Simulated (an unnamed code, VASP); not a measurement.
**Two plane-wave programs on ZnO**

```xyz
4
Lattice="3.2770 0.0000 0.0000 -1.6385 2.8380 0.0000 0.0000 0.0000 4.8745" Properties=species:S:1:pos:R:3 pbc="T T T"
Zn    0.0000    1.8920    0.0090
Zn    1.6385    0.9460    2.4463
O     0.0000    1.8920    2.0739
O     1.6385    0.9460    4.5112
```

Alike in both runs: task single point; functional LDA; k mesh 12 × 12 × 6; occupations gaussian, width 0.05 eV; no spin polarisation.

```csv
,VASP,unnamed code
version,VASP 6.6.1,unnamed code
potentials or method,"VASP PAW LDA potentials, release 64 (Zn, O), cutoff 520 eV","scalar-relativistic, plane waves, PAW"
valence electrons in the cell,36,36
```

|  | VASP | unnamed code | unnamed code less VASP |
| --- | --- | --- | --- |
| gap on the k mesh at the Fermi level (eV) | 0.91 | 0.90 | -0.014 |
| least direct gap on the mesh (eV) | 0.91 | 0.90 | -0.014 |
| pressure (GPa) | -0.1 | -1.3 | -1.25 |
| traceless stress, the component that is largest in VASP (GPa) | -0.68 | -0.33 | +0.348 |
| rms of the force components (eV/Å) | 0.235 | 0.231 | -0.0034 |

LDA's correlation is that of Perdew and Zunger in VASP and of Perdew and Wang (1992) in the unnamed code. Atom by atom the forces differ by 0.003 eV/Å (rms over components).

How long it took:

- unnamed code: 23 s of wall time on 1 thread of an Arm Neoverse N1, started by `dft run input.yaml --threads 1 --pin off --max-ram 2048MiB --backend cpu --events-out ev --progress --plain --runs-dir out`.

Each run was timed once on a shared host, so it is rough. A run may also have computed things that aren't shown. The unnamed code was a development build.
